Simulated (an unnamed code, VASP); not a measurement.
**Two plane-wave programs on PtSO**

```xyz
3
Lattice="3.3412 0.0000 0.0000 -1.6706 2.8935 0.0000 0.0000 0.0000 29.9696" Properties=species:S:1:pos:R:3 pbc="T T T"
Pt    0.0000    0.0000   10.9786
O     0.0000    1.9290   12.2062
S     0.0000    1.9290    9.8152
```

Alike in both runs: functional r2SCAN; k mesh 12 × 12 × 1; occupations fermi-dirac, width 0.02 eV; no spin polarisation.

The unnamed code relaxed the structure, and its values are those at the end. VASP's run is a single point on that final structure, the one shown.

|  | VASP | unnamed code |
| --- | --- | --- |
| version | VASP 6.6.1 | unnamed code |
| potentials or method | VASP PAW PBE potentials, release 64 (Pt, O, S) | PAW with the unnamed code's default frozen-core files, scalar-relativistic |
| plane-wave cutoff (eV) | 580 | 500 |
| valence electrons in the cell | 22 | 30 |

|  | VASP | unnamed code | unnamed code less VASP |
| --- | --- | --- | --- |
| rms of the force components (eV/Å) | 0.019 | 0.002 | -0.0170 |

VASP's potentials were made for PBE, not for r2SCAN. VASP's potentials hold 22 valence electrons a cell and the unnamed code's 30, so a difference there can come from the potentials and not from the codes. The unnamed code's warnings: slab cell height set.

Spin-orbit coupling is off throughout.

Cost of the runs:

- unnamed code: 228 s of wall time on 1 thread of an Arm Neoverse V1, started by `dft run input.yaml --threads 1 --pin off --max-ram 3584MiB --backend cpu --events-out ev --progress --plain --runs-dir out`.

Each time is that of a single run on a host shared with other jobs, which can slow it. The unnamed code's time covers its whole relaxation, of 8 steps. The unnamed code was a development build. These times show the scale of the cost.
